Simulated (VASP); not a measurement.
Runs of VASP 6.6.1 on KTaO3. The structure is that of space group Pm-3m (No. 221), or close to it. The cells are those of the table. 

```csv
task,potentials or basis,cell,cutoff (eV),gap on the mesh (eV),pressure (GPa)
single point,"VASP PAW PBE potentials, release 64 (K_sv, Ta_sv_GW, O)","a = 3.936 Å, 5 atoms",770,2.72,(b)
single point,"VASP PAW PBE potentials, release 64 (K_sv, Ta_sv_GW, O)","a = 3.990 Å, 5 atoms",770,2.62,0.3
single point,"VASP PAW PBE potentials, release 64 (K_sv, Ta_sv_GW, O)","a = 3.963 Å, 5 atoms",770,(a),4.7
relaxation of the atoms,"VASP PAW PBE potentials, release 64 (K_sv, Ta_pv, O)","atoms relaxed from a = 3.908 Å, 5 atoms",520,(c),16.2
relaxation of the atoms,"VASP PAW PBE potentials, release 64 (K_sv, Ta_pv, O)","atoms relaxed from a = 3.936 Å, 5 atoms",520,2.70,10.6
```

Alike in all rows: level r2SCAN; no spin polarisation; k mesh 8 × 8 × 8; smearing fermi-dirac 0.02 eV.

Q: Estimate the missing entries.

A: (a) 2.67; (b) 9.8; (c) 2.75.

Caveats: the PAW data sets were made with another functional, which shifts forces and pressure a little; spin-orbit coupling is left out, which moves the levels of the heavy elements; the cell stands under pressure (at least some runs); the relaxation stopped at its first step, so nothing moved (at least some runs).

A k mesh can miss the band edges, and the runs leave out spin-orbit coupling on Ta.

The runs don't all hold the same shells in valence.

Wall time of the runs with 5 atoms in the input: r2SCAN relaxation (2 runs), 2.2 to 7 min each; r2SCAN single point (3 runs), 4.3 to 6.7 min each. They ran on one MPI rank of various AMD EPYC and Intel Xeon processors. Launch command: `mpirun -np 1 vasp_std > vasp.out`. This isn't a like-for-like benchmark. The hosts were shared, so the times are rough.
